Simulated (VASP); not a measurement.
# Al5HO8 (P6_3mc) in VASP: electric field gradients with r2SCAN

Aim: the electric field gradients of Al5HO8 with r2SCAN.

All numbers are computed with VASP 6.6.1; they aren't measurements. Logs are shortened: lines on timing, memory, paths and dates and some standing lists are left out, and cuts for length are marked.

## Step 1: The cell of the first run

The structure is hexagonal, space group P6_3mc (No. 186). The conventional cell has a = 5.615 Å, b = 5.615 Å, c = 8.825 Å, α = 90.00°, β = 90.00°, γ = 120.00°. Al (site symmetry m) has 6 O at 1.85 to 1.97 Å within 2.5 Å. Al (site symmetry 3m) has 6 O at 1.87 to 2.03 Å within 2.5 Å. Within 2.4 Å of Al (site symmetry 3m) lie 4 O at 1.81 to 1.83 Å. Within 1.3 Å of H (site symmetry 3m) lie 1 O at 0.99 Å. O (site symmetry 3m) has 1 H at 0.99 Å within 1.3 Å. Within 2.4 Å of O (site symmetry m) lie 4 Al at 1.81 to 2.03 Å. O (site symmetry m) has 3 Al at 1.85 to 1.87 Å and 1 H at 2.18 Å and 1 O at 2.54 Å within 2.6 Å. O (site symmetry 3m) has 4 Al at 1.83 to 1.90 Å within 2.4 Å.

## Step 2: Electric field gradients, r2SCAN

The input, POSCAR:

```
Al5HO8
1.0
    5.6153000000      0.0000000000      0.0000000000
   -2.8076500000      4.8629924499      0.0000000000
    0.0000000000      0.0000000000      8.8249000000
Al H O
10 2 16
Direct
    0.1657467893      0.3314935787      0.3646697154
    0.6685064213      0.8342532107      0.3646697154
    0.1657467893      0.8342532107      0.3646697154
    0.3314935787      0.1657467893      0.8646697154
    0.8342532107      0.6685064213      0.8646697154
    0.8342532107      0.1657467893      0.8646697154
    0.6666666667      0.3333333333      0.1582959985
    0.3333333333      0.6666666667      0.6582959985
    0.3333333333      0.6666666667      0.0461817057
    0.6666666667      0.3333333333      0.5461817057
    0.0000000000      0.0000000000      0.0961054409
    0.0000000000      0.0000000000      0.5961054409
    0.0000000000      0.0000000000      0.9841194171
    0.0000000000      0.0000000000      0.4841194171
    0.5145347868      0.0290695735      0.0002697018
    0.9709304265      0.4854652132      0.0002697018
    0.5145347868      0.4854652132      0.0002697018
    0.0290695735      0.5145347868      0.5002697018
    0.4854652132      0.9709304265      0.5002697018
    0.4854652132      0.5145347868      0.5002697018
    0.3316279720      0.1658139860      0.2617326800
    0.8341860140      0.1658139860      0.2617326800
    0.8341860140      0.6683720280      0.2617326800
    0.1658139860      0.3316279720      0.7617326800
    0.1658139860      0.8341860140      0.7617326800
    0.6683720280      0.8341860140      0.7617326800
    0.3333333333      0.6666666667      0.2532911463
    0.6666666667      0.3333333333      0.7532911463
```

The input, INCAR.step1:

```
SYSTEM = Al5HO8
  ALGO = Normal
  EDIFF = 1E-5
  ENCUT = 910
  GGA = PE
  GGA_COMPAT = .False.
  ISMEAR = -1
  LASPH = .True.
  LCHARG = .False.
  LREAL = Auto
  LWAVE = .True.
  NBANDS = 84
  NELM = 120
  PREC = Accurate
  SIGMA = 0.02
```

The input, INCAR.step2:

```
SYSTEM = Al5HO8
  ALGO = Normal
  EDIFF = 1E-7
  ENCUT = 910
  GGA_COMPAT = .False.
  ISIF = 2
  ISMEAR = -1
  ISTART = 1
  LASPH = .True.
  LCHARG = .False.
  LEFG = .True.
  LMIXTAU = .True.
  LREAL = Auto
  LWAVE = .False.
  METAGGA = R2SCAN
  NBANDS = 84
  NELM = 120
  PREC = Accurate
  SIGMA = 0.02
```

The input, KPOINTS:

```
k-points
0
Gamma
  5 5 3
  0 0 0
```

Potentials or basis: VASP PAW PBE potentials, release 64 (Al, H_h, O_h).

Started as:

```console
$ cat potpaw_PBE.64/Al/POTCAR potpaw_PBE.64/H_h/POTCAR potpaw_PBE.64/O_h/POTCAR > POTCAR
$ cp INCAR.step1 INCAR
$ mpirun -np 1 vasp_std > vasp.out
$ cp INCAR.step2 INCAR
$ mpirun -np 1 vasp_std > vasp.out
```

OUTCAR:

```text
SYSTEM = Al5HO8
   EDIFF = 1E-7
   ENCUT = 910
   ISIF = 2
   ISMEAR = -1
   ISTART = 1
   LASPH = .True.
   LREAL = Auto
   METAGGA = R2SCAN
   NELM = 120
   PREC = Accurate

 ion  position               nearest neighbor table
   1  0.166  0.331  0.365-  22 1.85  21 1.85  27 1.90  14 1.93  20 1.97  18 1.97   2 2.79   3 2.79
                             2 2.82   3 2.82   8 3.06  10 3.23  10 3.23   9 3.25   7 3.35   7 3.35
   2  0.669  0.834  0.365-  22 1.85  23 1.85  27 1.90  14 1.93  19 1.97  20 1.97   3 2.79   1 2.79
                             3 2.82   1 2.82   8 3.06  10 3.23  10 3.23   9 3.25   7 3.35   7 3.35
   3  0.166  0.834  0.365-  23 1.85  21 1.85  27 1.90  14 1.93  19 1.97  18 1.97   2 2.79   1 2.79
                             2 2.82   1 2.82   8 3.06  10 3.23  10 3.23   9 3.25   7 3.35   7 3.35
   4  0.331  0.166  0.865-  25 1.85  24 1.85  28 1.90  13 1.93  15 1.97  17 1.97   6 2.79   5 2.79
                             6 2.82   5 2.82   7 3.06   9 3.23   9 3.23  10 3.25   8 3.35   8 3.35
   5  0.834  0.669  0.865-  25 1.85  26 1.85  28 1.90  13 1.93  17 1.97  16 1.97   4 2.79   6 2.79
                             6 2.82   4 2.82   7 3.06   9 3.23   9 3.23  10 3.25   8 3.35   8 3.35
   6  0.834  0.166  0.865-  24 1.85  26 1.85  28 1.90  13 1.93  15 1.97  16 1.97   4 2.79   5 2.79
                             4 2.82   5 2.82   7 3.06   9 3.23   9 3.23  10 3.25   8 3.35   8 3.35
   7  0.667  0.333  0.158-  22 1.87  21 1.87  23 1.87  16 2.03  17 2.03  15 2.03   6 3.06   4 3.06
                             5 3.06   1 3.35   2 3.35   3 3.35   3 3.35   1 3.35   2 3.35
   8  0.333  0.667  0.658-  25 1.87  26 1.87  24 1.87  18 2.03  20 2.03  19 2.03   3 3.06   2 3.06
                             1 3.06   5 3.35   4 3.35   6 3.35   6 3.35   5 3.35   4 3.35
   9  0.333  0.667  0.046-  16 1.81  15 1.81  17 1.81  27 1.83   5 3.23   4 3.23   6 3.23   6 3.23
                             5 3.23   4 3.23   3 3.25   2 3.25   1 3.25
  10  0.667  0.333  0.546-  18 1.81  19 1.81  20 1.81  28 1.83   1 3.23   2 3.23   3 3.23   3 3.23
                             1 3.23   2 3.23   6 3.25   4 3.25   5 3.25
  11  0.000  0.000  0.096-  13 0.99
  12  0.000  0.000  0.596-  14 0.99
  13  0.000  0.000  0.984-  11 0.99   6 1.93   4 1.93   5 1.93
  14  0.000  0.000  0.484-  12 0.99   3 1.93   2 1.93   1 1.93
  15  0.515  0.029  0.000-   9 1.81   6 1.97   4 1.97   7 2.03
  16  0.971  0.485  0.000-   9 1.81   5 1.97   6 1.97   7 2.03
  17  0.515  0.485  0.000-   9 1.81   5 1.97   4 1.97   7 2.03
  18  0.029  0.515  0.500-  10 1.81   1 1.97   3 1.97   8 2.03
  19  0.485  0.971  0.500-  10 1.81   3 1.97   2 1.97   8 2.03
  20  0.485  0.515  0.500-  10 1.81   1 1.97   2 1.97   8 2.03
  21  0.332  0.166  0.262-   3 1.85   1 1.85   7 1.87
  22  0.834  0.166  0.262-   1 1.85   2 1.85   7 1.87
  23  0.834  0.668  0.262-   3 1.85   2 1.85   7 1.87
  24  0.166  0.332  0.762-   6 1.85   4 1.85   8 1.87
  25  0.166  0.834  0.762-   5 1.85   4 1.85   8 1.87
  26  0.668  0.834  0.762-   6 1.85   5 1.85   8 1.87
  27  0.333  0.667  0.253-   9 1.83   3 1.90   2 1.90   1 1.90
  28  0.667  0.333  0.753-  10 1.83   6 1.90   4 1.90   5 1.90

[... 1030 lines left out ...]

 VOLUME and BASIS-vectors are now :
 -----------------------------------------------------------------------------
  energy-cutoff  :      910.00
  volume of cell :      240.98
      direct lattice vectors                 reciprocal lattice vectors
     5.615300000  0.000000000  0.000000000     0.178084875  0.102817351  0.000000000
    -2.807650000  4.862992450  0.000000000     0.000000000  0.205634701  0.000000000
     0.000000000  0.000000000  8.824900000     0.000000000  0.000000000  0.113315732

 POSITION                                       TOTAL-FORCE (eV/Angst)
 -----------------------------------------------------------------------------------
     -0.00000      1.61205      3.21817        -0.000000     -0.002641     -0.012822
      1.41157      4.05697      3.21817         0.002287      0.001320     -0.012822
     -1.41157      4.05697      3.21817        -0.002287      0.001320     -0.012822
      1.39608      0.80603      7.63062        -0.002287     -0.001320     -0.012822
      2.80765      3.25094      7.63062        -0.000000      0.002641     -0.012822
      4.21922      0.80603      7.63062         0.002287     -0.001320     -0.012822
[... 20 lines left out ...]
     -0.00000      3.24199      2.23527        -0.000000     -0.000000      0.118731
      2.80765      1.62100      6.64772        -0.000000     -0.000000      0.118731
 -----------------------------------------------------------------------------------
    total drift:                               -0.000001     -0.000002      0.007965

  FREE ENERGIE OF THE ION-ELECTRON SYSTEM (eV)
  ---------------------------------------------------
  free  energy   TOTEN  =      -256.9799888674 eV

  energy  without entropy=     -256.9799888674  energy(sigma->0) =     -256.97998887

 Electric field gradients (V/A^2)
---------------------------------------------------------------------
 ion       V_xx      V_yy      V_zz      V_xy      V_xz      V_yz
---------------------------------------------------------------------
   1     -10.049     2.297     7.752    -0.000     0.000    -7.213
   2      -0.789    -6.963     7.752     5.346     6.246     3.606
   3      -0.789    -6.963     7.752    -5.346    -6.246     3.606
   4      -0.789    -6.963     7.752     5.346    -6.246    -3.606
   5     -10.049     2.297     7.752    -0.000    -0.000     7.213
   6      -0.789    -6.963     7.752    -5.346     6.246    -3.606
[... 20 lines left out ...]
  27     -12.282   -12.284    24.566    -0.002    -0.000     0.000
  28     -12.282   -12.284    24.566    -0.002     0.000    -0.000
---------------------------------------------------------------------

 Electric field gradients after diagonalization (V/A^2)
 (convention: |V_zz| > |V_xx| > |V_yy|)
----------------------------------------------------------------------
 ion       V_xx      V_yy      V_zz     asymmetry (V_yy - V_xx)/ V_zz
----------------------------------------------------------------------
   1     -10.049    -2.686    12.736       0.578
   2     -10.049    -2.686    12.736       0.578
   3     -10.049    -2.686    12.736       0.578
   4     -10.049    -2.686    12.736       0.578
   5     -10.049    -2.686    12.736       0.578
   6     -10.049    -2.686    12.736       0.578
[... 20 lines left out ...]
  27     -12.286   -12.280    24.566       0.000
  28     -12.286   -12.280    24.566       0.000
----------------------------------------------------------------------

           NMR quadrupolar parameters

 Cq : quadrupolar parameter    Cq=e*Q*V_zz/h
 eta: asymmetry parameters     (V_yy - V_xx)/ V_zz
 Q  : nuclear electric quadrupole moment in mb (millibarn)
----------------------------------------------------------------------
 ion       Cq(MHz)       eta       Q (mb)
----------------------------------------------------------------------
   1       0.031       0.578       1.000
   2       0.031       0.578       1.000
   3       0.031       0.578       1.000
   4       0.031       0.578       1.000
   5       0.031       0.578       1.000
   6       0.031       0.578       1.000
[... 20 lines left out ...]
  27       0.059       0.000       1.000
  28       0.059       0.000       1.000
----------------------------------------------------------------------
```

Wall time 32 min (1 thread of Intel Xeon 6975P-C (Granite Rapids), shared host); peak memory 0.82 GiB.

What came out:

| Property | Result |
| --- | --- |
| Free energy | -256.9800 eV |
| Pressure | -5.8 GPa |
| Largest force | 0.401 eV/Å |
| Band gap on the k mesh | 5.72 eV |
| Largest electric field gradient by atom | Al +12.7, +5.1, +19.2 (each value once); H +32.7; O +103.6, +29.4, -46.6, +24.6 (each value once) V/Å² |

Forces in eV/Å, atoms in the order of the input:
```
Al   0.000 -0.003 -0.013
Al   0.002  0.001 -0.013
Al  -0.002  0.001 -0.013
Al  -0.002 -0.001 -0.013
Al   0.000  0.003 -0.013
Al   0.002 -0.001 -0.013
Al   0.000  0.000 -0.034
Al   0.000  0.000 -0.034
Al   0.000  0.000  0.148
Al   0.000  0.000  0.148
H    0.000  0.000 -0.401
H    0.000  0.000 -0.401
O    0.000  0.000  0.080
O    0.000  0.000  0.080
O    0.000 -0.023 -0.089
O    0.020  0.011 -0.089
O   -0.020  0.011 -0.089
O   -0.020 -0.011 -0.089
O    0.000  0.023 -0.089
O    0.020 -0.011 -0.089
O   -0.002 -0.001  0.132
O    0.002 -0.001  0.132
O    0.000  0.002  0.132
O    0.000 -0.002  0.132
O   -0.002  0.001  0.132
O    0.002  0.001  0.132
O    0.000  0.000  0.119
O    0.000  0.000  0.119
```

Levels at points of the mesh, in eV from the valence-band top:
| k point | band 60 | band 61 | band 62 | band 63 | band 64 | band 65 | band 66 | band 67 | band 68 | band 69 |
| --- | --- | --- | --- | --- | --- | --- | --- | --- | --- | --- |
| (0.00, 0.00, 0.00) | -0.44 | -0.31 | -0.31 | 0.00 | 0.00 | 5.72 | 7.54 | 8.29 | 8.29 | 8.51 |

Electric field gradients, principal values (V/Å²):
| atom | least | middle | greatest (by size) |
| --- | --- | --- | --- |
| 1 Al | -2.686 | -10.049 | 12.736 |
| 2 Al | -2.686 | -10.049 | 12.736 |
| 3 Al | -2.686 | -10.049 | 12.736 |
| 4 Al | -2.686 | -10.049 | 12.736 |
| 5 Al | -2.686 | -10.049 | 12.736 |
| 6 Al | -2.686 | -10.049 | 12.736 |
| 7 Al | -2.556 | -2.556 | 5.112 |
| 8 Al | -2.556 | -2.556 | 5.112 |
| 9 Al | -9.577 | -9.577 | 19.154 |
| 10 Al | -9.577 | -9.577 | 19.154 |
| 11 H | -16.343 | -16.344 | 32.687 |
| 12 H | -16.343 | -16.344 | 32.687 |
| 13 O | -51.814 | -51.824 | 103.638 |
| 14 O | -51.814 | -51.824 | 103.638 |
| 15 O | -13.827 | -15.613 | 29.441 |
| 16 O | -13.827 | -15.613 | 29.441 |
| 17 O | -13.828 | -15.613 | 29.441 |
| 18 O | -13.827 | -15.613 | 29.441 |
| 19 O | -13.827 | -15.613 | 29.441 |
| 20 O | -13.828 | -15.613 | 29.441 |
| 21 O | 11.544 | 35.102 | -46.645 |
| 22 O | 11.539 | 35.104 | -46.643 |
| 23 O | 11.544 | 35.102 | -46.645 |
| 24 O | 11.544 | 35.102 | -46.645 |
| 25 O | 11.539 | 35.104 | -46.643 |
| 26 O | 11.544 | 35.102 | -46.645 |
| 27 O | -12.280 | -12.286 | 24.566 |
| 28 O | -12.280 | -12.286 | 24.566 |

Caveat: the cell stands under tension; without QUAD_EFG the Cq values of the log hold for a quadrupole moment of 1 mb, not for the nuclei; the PAW data sets were made with another functional, which shifts forces and pressure a little.
